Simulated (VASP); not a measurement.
# SiNi2 (P6_3/mmc) in VASP: single point with LDA

Aim: the single point of SiNi2 with LDA.

Program: VASP 6.6.1. These are calculated values, not measurements. Logs are shortened: lines on timing, memory, paths and dates and some standing lists are left out, and cuts for length are marked.

### 1 The cell of the first run

It takes space group P6_3/mmc (No. 194, hexagonal). The conventional cell has a = 3.873 Å, b = 3.873 Å, c = 4.916 Å, α = 90.00°, β = 90.00°, γ = 120.00°. Within 3.0 Å of Si (site symmetry -6m2) lie 11 Ni at 2.24 to 2.55 Å. Within 3.0 Å of Ni (site symmetry -6m2) lie 5 Si at 2.24 to 2.46 Å and 6 Ni at 2.55 Å. Within 3.2 Å of Ni (site symmetry -3m) lie 8 Ni at 2.46 to 2.55 Å and 6 Si at 2.55 Å.

### 2 Single point, LDA

The input, INCAR:

```
SYSTEM = SiNi2
PREC = Accurate
ENCUT = 600
EDIFF = 1E-6
ISMEAR = 0
SIGMA = 0.1
LREAL = .FALSE.
LASPH = .TRUE.
NELM = 120
ALGO = Normal
ISIF = 2
LWAVE = .FALSE.
LCHARG = .FALSE.
NBANDS = 33
GGA_COMPAT = .FALSE.
```

The input, KPOINTS:

```
regular mesh
0
G
  12 12 8
  0 0 0
```

The input, POSCAR:

```
SiNi2
1.0
    3.8726118700      0.0000000000      0.0000000000
   -1.9363059300      3.3537802600      0.0000000000
    0.0000000000      0.0000000000      4.9162059300
Si Ni
2 4
Direct
    0.6666666700      0.3333333300      0.2500000000
    0.3333333300      0.6666666700      0.7500000000
    0.3333333300      0.6666666700      0.2500000000
    0.6666666700      0.3333333300      0.7500000000
    0.0000000000      0.0000000000      0.5000000000
    0.0000000000      0.0000000000      0.0000000000
```

Potentials or basis: VASP PAW LDA potentials, release 64 (Si, Ni).

The run is started by

```console
cat potpaw_LDA.64/Si/POTCAR potpaw_LDA.64/Ni/POTCAR > POTCAR
mpirun -np 1 vasp_std > vasp.out
```

OUTCAR:

```text
SYSTEM = SiNi2
   PREC = Accurate
   ENCUT = 600
   EDIFF = 1E-6
   ISMEAR = 0
   LREAL = .FALSE.
   LASPH = .TRUE.
   NELM = 120
   ISIF = 2

 ion  position               nearest neighbor table
   1  0.667  0.333  0.250-   3 2.24   3 2.24   3 2.24   4 2.46   4 2.46   5 2.55   6 2.55   5 2.55
                             6 2.55   5 2.55   6 2.55
   2  0.333  0.667  0.750-   4 2.24   4 2.24   4 2.24   3 2.46   3 2.46   5 2.55   6 2.55   6 2.55
                             5 2.55   6 2.55   5 2.55
   3  0.333  0.667  0.250-   1 2.24   1 2.24   1 2.24   2 2.46   2 2.46   5 2.55   6 2.55   6 2.55
                             5 2.55   6 2.55   5 2.55
   4  0.667  0.333  0.750-   2 2.24   2 2.24   2 2.24   1 2.46   1 2.46   5 2.55   6 2.55   5 2.55
                             6 2.55   5 2.55   6 2.55
   5  0.000  0.000  0.500-   6 2.46   6 2.46   3 2.55   4 2.55   1 2.55   2 2.55   2 2.55   3 2.55
                             1 2.55   4 2.55   1 2.55   4 2.55   2 2.55   3 2.55
   6  0.000  0.000  0.000-   5 2.46   5 2.46   3 2.55   4 2.55   1 2.55   2 2.55   2 2.55   3 2.55
                             1 2.55   4 2.55   1 2.55   4 2.55   2 2.55   3 2.55

  LATTYP: Found a hexagonal cell.
 ALAT       =     3.8726118700
 C/A-ratio  =     1.2694806748

  Lattice vectors:

 A1 = (   3.8726118700,   0.0000000000,   0.0000000000)
 A2 = (  -1.9363059300,   3.3537802600,   0.0000000000)
 A3 = (   0.0000000000,   0.0000000000,   4.9162059300)

Analysis of symmetry for initial positions (statically):
=====================================================================
 Subroutine PRICEL returns:
 Original cell was already a primitive cell.

 Routine SETGRP: Setting up the symmetry group for a
 hexagonal supercell.

 Subroutine GETGRP returns: Found 24 space group operations
 (whereof 12 operations were pure point group operations)
 out of a pool of 24 trial point group operations.

The static configuration has the point symmetry D_3d.
 The point group associated with its full space group is D_6h.

Analysis of symmetry for dynamics (positions and initial velocities):
=====================================================================
 Subroutine PRICEL returns:
 Original cell was already a primitive cell.

 Routine SETGRP: Setting up the symmetry group for a
 hexagonal supercell.

 Subroutine GETGRP returns: Found 24 space group operations
 (whereof 12 operations were pure point group operations)
 out of a pool of 24 trial point group operations.

The dynamic configuration has the point symmetry D_3d.
 The point group associated with its full space group is D_6h.

 Subroutine INISYM returns: Found 24 space group operations
 (whereof 12 operations are pure point group operations),
 and found     1 'primitive' translations

----------------------------------------------------------------------------------------

                                     Primitive cell

  volume of cell :      63.8511

  direct lattice vectors                    reciprocal lattice vectors
     3.872611870  0.000000000  0.000000000     0.258223657  0.149085498  0.000000000
    -1.936305930  3.353780260  0.000000000     0.000000000  0.298170996  0.000000000
     0.000000000  0.000000000  4.916205930     0.000000000  0.000000000  0.203408892

  length of vectors
     3.872611870  3.872611869  4.916205930     0.298170996  0.298170996  0.203408892

  position of ions in fractional coordinates (direct lattice)
     0.666666670  0.333333330  0.250000000
     0.333333330  0.666666670  0.750000000
     0.333333330  0.666666670  0.250000000
     0.666666670  0.333333330  0.750000000
     0.000000000  0.000000000  0.500000000
     0.000000000  0.000000000  0.000000000

  ion indices of the primitive-cell ions
   primitive index   ion index
                 1           1
                 2           2
                 3           3
                 4           4
                 5           5
                 6           6

----------------------------------------------------------------------------------------

 KPOINTS: regular mesh

Automatic generation of k-mesh.
 Grid dimensions read from file:
 generate k-points for:   12   12    8

 Generating k-lattice:

  Cartesian coordinates                     Fractional coordinates (reciprocal lattice)
     0.021518638  0.012423791  0.000000000     0.083333333 -0.000000000  0.000000000
     0.000000000  0.024847583  0.000000000     0.000000000  0.083333333  0.000000000
     0.000000000  0.000000000  0.025426111     0.000000000  0.000000000  0.125000000

  Length of vectors
     0.024847583  0.024847583  0.025426111

  Shift w.r.t. Gamma in fractional coordinates (k-lattice)
     0.000000000  0.000000000  0.000000000

 Subroutine IBZKPT returns following result:
 ===========================================

 Found     95 irreducible k-points:

 Following reciprocal coordinates:
            Coordinates               Weight
  0.000000  0.000000  0.000000      1.000000
  0.083333  0.000000  0.000000      6.000000
  0.166667 -0.000000  0.000000      6.000000
  0.250000 -0.000000  0.000000      6.000000
  0.333333  0.000000  0.000000      6.000000
  0.416667 -0.000000  0.000000      6.000000
[... 16 lines left out ...]
  0.250000 -0.000000  0.125000     12.000000
  0.333333  0.000000  0.125000     12.000000
 [... further k-points ...]
   k-points           NKPTS =     95   k-points in BZ     NKDIM =     95   number of bands    NBANDS=     33
   number of dos      NEDOS =    301   number of ions     NIONS =      6
   total plane-waves  NPLWV =  40960
   dimension x,y,z NGX =    32 NGY =   32 NGZ =   40
   dimension x,y,z NGXF=    64 NGYF=   64 NGZF=   80
   ions per type =               2   4
   NGX,Y,Z   is equivalent  to a cutoff of  13.74, 13.74, 13.53 a.u.
   NGXF,Y,Z  is equivalent  to a cutoff of  27.47, 27.47, 27.05 a.u.
 SYSTEM =  SiNi2
   PREC   = accura    normal or accurate (medium, high low for compatibility)
   ISTART =      0    job   : 0-new  1-cont  2-samecut
   ICHARG =      2    charge: 1-file 2-atom 10-const
   ISPIN  =      1    spin polarized calculation?
   LNONCOLLINEAR =      F non collinear calculations
   LSORBIT =      F    spin-orbit coupling
   LASPH  =      T    aspherical Exc in radial PAW
   ENCUT  =  600.0 eV  44.10 Ry    6.64 a.u.   7.73  7.73  9.82*2*pi/ulx,y,z
   NELM   =    120;   NELMIN=  2; NELMDL= -5     # of ELM steps
   EDIFF  = 0.1E-05   stopping-criterion for ELM
   LREAL  =      F    real-space projection
   EDIFFG = 0.1E-04   stopping-criterion for IOM
   NSW    =      0    number of steps for IOM
   IBRION =     -1    ionic relax: 0-MD 1-quasi-New 2-CG
   NFREE  =      0    steps in history (QN), initial steepest desc. (CG)
   ISIF   =      2    stress and relaxation
   ISYM   =      2    0-nonsym 1-usesym 2-fastsym
   POTIM  = 0.5000    time-step for ionic-motion
   TEBEG  =    0.0;   TEEND  =   0.0 temperature during run
   PSTRESS=    0.0 pullay stress
   NELECT =      48.0000    total number of electrons
   NUPDOWN=      -1.0000    fix difference up-down
   EMIN   =  10.00;   EMAX   =-10.00  energy-range for DOS
   EFERMI =   0.00;   METHOD = LEGACY
   ISMEAR =     0;   SIGMA  =   0.10  broadening in eV -4-tet -1-fermi 0-gaus
   EFERMI_NEDOS =   21; number of points for ismear=-14 and -15
   IALGO  =     38    algorithm
   IMIX   =      4    mixing-type and parameters
     AMIX     =   0.40;   BMIX     =  1.00
     AMIX_MAG =   1.60;   BMIX_MAG =  1.00
  volume/ion in A,a.u.               =      10.64        71.81
  Fermi-wavevector in a.u.,A,eV,Ry     =   1.488558  2.812966 30.147847  2.215804
  Thomas-Fermi vector in A             =   2.601577
   LORBIT       =      0    0 simple, 1 ext, 2 COOP (PROOUT), +10 PAW based schemes
   GGA     = CA    functional components
   LHFCALC =     F    Hartree Fock is set to
   AEXX    =    0.0000 exact exchange contribution
   IVDW    =     0    specifies the selected vdW correction
   LEPSILON=     F    determine dielectric tensor
   LRPA    =     F    only Hartree local field effects (RPA)
 non-spin polarized calculation
 Gauss-broadening in eV      SIGMA  =   0.10
  energy-cutoff  :      600.00
  volume of cell :       63.85
 maximum number of plane-waves:      2197
 NGX is ok and might be reduce to    32

 number of electron      47.9999987 magnetization

 Free energy of the ion-electron system (eV)
  ---------------------------------------------------
  ext. energy  EPLUGINS =         0.00000000
  ---------------------------------------------------
  free energy    TOTEN  =       -41.84862012 eV

  energy without entropy =      -41.83158573  energy(sigma->0) =      -41.84010293

 E-fermi :  11.3188     XC(G=0): -13.3257

 val. band max:       11.3111547426   @ k =   0.3333   0.3333   0.2500
 cond. band min:      11.3225732765   @ k =   0.3333   0.0000   0.2500
 fundamental gap:      0.0114185339
 Fermi energy:        11.3188400087

 k-point     1 :       0.0000    0.0000    0.0000
  band No.  band energies     occupation
      1      -1.4011      2.00000
      2       3.0745      2.00000
      3       4.8067      2.00000
      4       6.1349      2.00000
      5       6.1349      2.00000
      6       7.2925      2.00000
[... 25 lines left out ...]
     32      16.9221      0.00000
     33      19.7261      0.00000

 k-point     2 :       0.0833    0.0000    0.0000
  band No.  band energies     occupation
      1      -1.3103      2.00000
      2       3.0891      2.00000
      3       4.8693      2.00000
      4       6.1263      2.00000
      5       6.1824      2.00000
      6       6.9704      2.00000
[... 25 lines left out ...]
     32      17.4556      0.00000
     33      19.1072      0.00000

 k-point     3 :       0.1667   -0.0000    0.0000
  band No.  band energies     occupation
      1      -1.0408      2.00000
      2       3.1146      2.00000
      3       5.0529      2.00000
      4       6.0382      2.00000
      5       6.3225      2.00000
      6       6.5628      2.00000
[... 25 lines left out ...]
     32      18.2513      0.00000
     33      18.8386      0.00000

 k-point     4 :       0.2500   -0.0000    0.0000
  band No.  band energies     occupation
      1      -0.6019      2.00000
      2       3.0894      2.00000
      3       5.3428      2.00000
      4       5.5878      2.00000
      5       6.3718      2.00000
      6       6.5473      2.00000
[... 25 lines left out ...]
     32      18.1146      0.00000
     33      18.3806      0.00000

 k-point     5 :       0.3333    0.0000    0.0000
  band No.  band energies     occupation
      1      -0.0138      2.00000
      2       2.8933      2.00000
      3       4.9502      2.00000
      4       5.7092      2.00000
      5       6.4513      2.00000
      6       6.8418      2.00000
[... 604 lines left out ...]
 k-point    22 :       0.1667   -0.0000    0.1250
  band No.  band energies     occupation
      1      -0.9465      2.00000
      2       2.7483      2.00000
      3       5.1830      2.00000
      4       6.2068      2.00000
      5       6.3398      2.00000
      6       6.5538      2.00000
[... 25 lines left out ...]
     32      17.8424      0.00000
     33      18.9331      0.00000

 k-point    23 :       0.2500   -0.0000    0.1250
  band No.  band energies     occupation
      1      -0.5097      2.00000
      2       2.8580      2.00000
      3       5.0760      2.00000
      4       5.8724      2.00000
      5       6.5254      2.00000
      6       6.5611      2.00000
[... 25 lines left out ...]
     32      18.0882      0.00000
     33      18.9440      0.00000

 k-point    24 :       0.3333    0.0000    0.1250
  band No.  band energies     occupation
      1       0.0751      2.00000
      2       2.8189      2.00000
      3       4.7329      2.00000
      4       5.6525      2.00000
      5       6.7334      2.00000
      6       6.8497      2.00000
[... 25 lines left out ...]
     32      18.6110      0.00000
     33      19.7211      0.00000

 [... further k-points ...]

------------------------ aborting loop because EDIFF is reached ----------------------------------------

  FORCE on cell =-STRESS in cart. coord.  units (eV):
  Direction    XX          YY          ZZ          XY          YZ          ZX
  --------------------------------------------------------------------------------------
  -------------------------------------------------------------------------------------
  Total       -2.7967476     -2.7967476     -2.3411550     -0.0000000     -0.0000000     -0.0000000
  in kB      -70.1770672    -70.1770673    -58.7451620     -0.0000001     -0.0000000     -0.0000000
  external PRESSURE =     -66.3664322 kB  Pullay stress =       0.0000000 kB

 VOLUME and BASIS-vectors are now :
 -----------------------------------------------------------------------------
  energy-cutoff  :      600.00
  volume of cell :       63.85
      direct lattice vectors                 reciprocal lattice vectors
     3.872611870  0.000000000  0.000000000     0.258223657  0.149085498  0.000000000
    -1.936305930  3.353780260  0.000000000     0.000000000  0.298170996  0.000000000
     0.000000000  0.000000000  4.916205930     0.000000000  0.000000000  0.203408892

 POSITION                                       TOTAL-FORCE (eV/Angst)
 -----------------------------------------------------------------------------------
      1.93631      1.11793      1.22905        -0.000000     -0.000000      0.000000
     -0.00000      2.23585      3.68715         0.000000      0.000000      0.000000
     -0.00000      2.23585      1.22905         0.000000      0.000000      0.000000
      1.93631      1.11793      3.68715        -0.000000      0.000000      0.000000
      0.00000      0.00000      2.45810         0.000000     -0.000000      0.000000
      0.00000      0.00000      0.00000         0.000000     -0.000000      0.000000
 -----------------------------------------------------------------------------------
    total drift:                                0.000000     -0.000000      0.000000

  FREE ENERGIE OF THE ION-ELECTRON SYSTEM (eV)
  ---------------------------------------------------
  free  energy   TOTEN  =       -41.8486201239 eV

  energy  without entropy=      -41.8315857320  energy(sigma->0) =      -41.84010293
```

It took 6 min on 1 thread of Intel Xeon 8481C, shared host; peak memory 0.31 GiB.

Results:

```yaml
Free_energy: -41.8486 eV
Pressure: -6.6 GPa
Band_gap_on_the_k_mesh: zero (bands 24 and 25 overlap by 3.35 eV)
```

Levels at points of the mesh, in eV from the Fermi level:
| k point | band 20 | band 21 | band 22 | band 23 | band 24 | band 25 | band 26 | band 27 | band 28 | band 29 |
| --- | --- | --- | --- | --- | --- | --- | --- | --- | --- | --- |
| (0.00, 0.00, 0.00) | -1.31 | -0.66 | -0.66 | 0.14 | 2.71 | 2.78 | 2.78 | 2.88 | 2.88 | 3.28 |
| (0.50, 0.00, 0.00) | -1.54 | -1.38 | -1.26 | -1.04 | -0.72 | -0.58 | 1.19 | 1.87 | 3.00 | 3.76 |
| (0.00, 0.00, 0.50) | -1.29 | -1.29 | -1.29 | 2.18 | 2.18 | 3.33 | 3.33 | 3.33 | 3.33 | 4.27 |
| (0.50, 0.00, 0.50) | -1.75 | -1.31 | -1.31 | -0.94 | -0.94 | 0.97 | 0.97 | 2.93 | 2.93 | 5.82 |

Caveat: the cell stands under tension. Spin polarisation is off, so any magnetic state and its effect on volume and gap are missing.
